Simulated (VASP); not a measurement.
Crystal: ZnSe.

```xyz
32
Lattice="-5.7318 5.7318 -5.7318 -5.7318 -5.7318 5.7318 5.7318 5.7318 5.7318" Properties=species:S:1:pos:R:3 pbc="T T T"
Zn   -5.6752    2.8910    2.7942
Zn    0.0263    5.7596   -0.0390
Zn   -2.8715    2.8301    5.7185
Zn   -0.0032    2.8431    2.8854
Zn    2.8497    5.7183    2.7737
Zn   -5.7611   -2.8422    2.8615
Zn    0.0153   -0.0598    5.7303
Zn    2.9722    2.9380    5.7982
Zn    0.0439    0.0509    0.0417
Zn   -2.8454   -2.8968    5.6901
Zn   -2.9161    5.8012    2.8722
Zn   -5.7119    2.8893   -2.8439
Zn   -2.8382    5.8090   -2.8522
Zn   -5.7741   -0.0205    0.0244
Zn   -2.8607    2.8245   -0.0300
Zn   -2.9165   -0.0394    2.8082
Se    4.2861    4.3425    4.3447
Se   -1.4125    7.1797    1.4306
Se   -4.3088    4.2591   -4.3572
Se   -1.3972    4.2824    4.3286
Se   -4.3001    1.4480   -1.4622
Se   -1.3751    4.1285   -1.4709
Se   -1.4435    1.3435    7.2130
Se   -4.3194   -1.5032    1.4401
Se   -1.4159    1.4426    1.3828
Se    1.4576    4.2763    1.4088
Se   -4.2583   -4.3397    4.2760
Se   -1.4210   -1.3849    4.2811
Se    1.4040    1.3914    4.2867
Se   -7.1508    1.4794    1.4662
Se   -4.3154    4.2437    1.3984
Se   -4.3047    1.3631    4.2515
```

```yaml
Program: VASP 6.6.1
Task: relaxation of the atoms
Functional: PBE
Potentials_or_basis: VASP PAW PBE potentials, release 64 (Zn, Se)
Cutoff: 520 eV
k_mesh: 2 × 2 × 2, shifted
Occupations: gaussian, width 0.02 eV
Spin: no spin polarisation
```

At the start: pressure 0.6 GPa; volume 23.54 Å³/atom.

Question: Where does the relaxation end?

Answer: Over 13 steps the energy falls by 19.2 meV/atom at a fixed cell; space group P1 (No. 1, to 0.1 Å) before, F-43m (No. 216, to 0.1 Å).

Step by step:
```tsv
step	energy change (eV)	largest force (eV/Å)	pressure (GPa)
1	0.0000	1.7793	0.61
2	-0.4418	0.6900	0.33
3	-0.5438	0.3460	0.27
4	-0.5439	0.3526	0.27
5	-0.5817	0.2163	0.25
6	-0.5944	0.1084	0.25
7	-0.6014	0.0710	0.25
8	-0.6052	0.0997	0.25
9	-0.6085	0.0385	0.25
10	-0.6100	0.0470	0.26
11	-0.6121	0.0334	0.26
12	-0.6129	0.0421	0.26
13	-0.6141	0.0170	0.26
```

Final structure:
```
Zn Se
1.0
    -5.73176    5.73176   -5.73176
    -5.73176   -5.73176    5.73176
     5.73176    5.73176    5.73176
Zn Se
16 16
Direct
  0.74940 0.74859 0.49987
  0.49810 0.99868 0.49730
  0.49826 0.74910 0.74774
  0.24839 0.24924 0.49850
  0.24883 0.99971 0.74810
  0.24811 0.74858 0.99731
  0.99857 0.49824 0.49822
  0.99854 0.24823 0.74897
  0.99795 0.99757 0.99896
  0.99870 0.74788 0.24828
  0.74784 0.49717 0.74739
  0.74831 0.24800 0.99861
  0.74864 0.99809 0.24904
  0.49958 0.50010 0.99859
  0.49745 0.24821 0.24739
  0.24923 0.49891 0.24795
  0.99880 0.99837 0.74944
  0.74810 0.24761 0.74824
  0.74809 0.99804 0.99888
  0.49865 0.49915 0.74791
  0.49845 0.24934 0.99803
  0.49801 0.99819 0.24716
  0.24832 0.74914 0.74748
  0.24884 0.49884 0.99777
  0.24777 0.24837 0.24791
  0.24826 0.99881 0.49756
  0.99779 0.74717 0.99767
  0.99876 0.49781 0.24808
  0.99818 0.24820 0.49881
  0.74934 0.74847 0.24948
  0.74808 0.49752 0.49768
  0.49875 0.74897 0.49791
```

Time and hardware: the PBE relaxation behind this (32 atoms in its input) took 13 min (wall time) on one NVIDIA H100 GPU, with one MPI rank of AMD EPYC 7R13 (Zen 3). The command was `mpirun -np 1 vasp_std > vasp.out`. The host and GPU were shared, so the time is rough.
